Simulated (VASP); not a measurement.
A run of VASP 6.6.1:

The input INCAR:

```
SYSTEM = SiC3
PREC = Accurate ; ENCUT = 600
EDIFF = 1E-6 ; ISMEAR = 0
SIGMA = 0.2 ; LREAL = .FALSE.
LASPH = .TRUE. ; NELM = 120
ALGO = Normal ; ISIF = 2
LWAVE = .FALSE. ; LCHARG = .FALSE.
GGA = PE ; NBANDS = 16
GGA_COMPAT = .FALSE.
```

Contents of KPOINTS:

```
regular mesh
0
G
  6 6 6
  0 0 0
```

File POSCAR:

```
SiC3
1.0
    0.0000000000      2.5481715445      2.5481715445
    2.5481715445      0.0000000000      2.5481715445
    2.5481715445      2.5481715445      0.0000000000
Si C
1 3
Direct
    0.0000000000      0.0000000000      0.0000000000
    0.2500000000      0.2500000000      0.2500000000
    0.7500000000      0.7500000000      0.7500000000
    0.5000000000      0.5000000000      0.5000000000
```

Potentials or basis: VASP PAW PBE potentials, release 64 (Si, C).

The run is started by

```bash
$ cat potpaw_PBE.64/Si/POTCAR potpaw_PBE.64/C/POTCAR > POTCAR
$ mpirun -np 1 vasp_std > vasp.out
```

Hardware: 1 thread of Intel(R) Xeon(R) Platinum 8488C (Sapphire Rapids) (shared host).

Problem. Estimate the wall time of this run.

Solution. Run time: 6.8 s on 1 thread of Intel(R) Xeon(R) Platinum 8488C (Sapphire Rapids), with other jobs on the host, peak memory 0.16 GiB. Counts: scf iterations 12, k points 16.
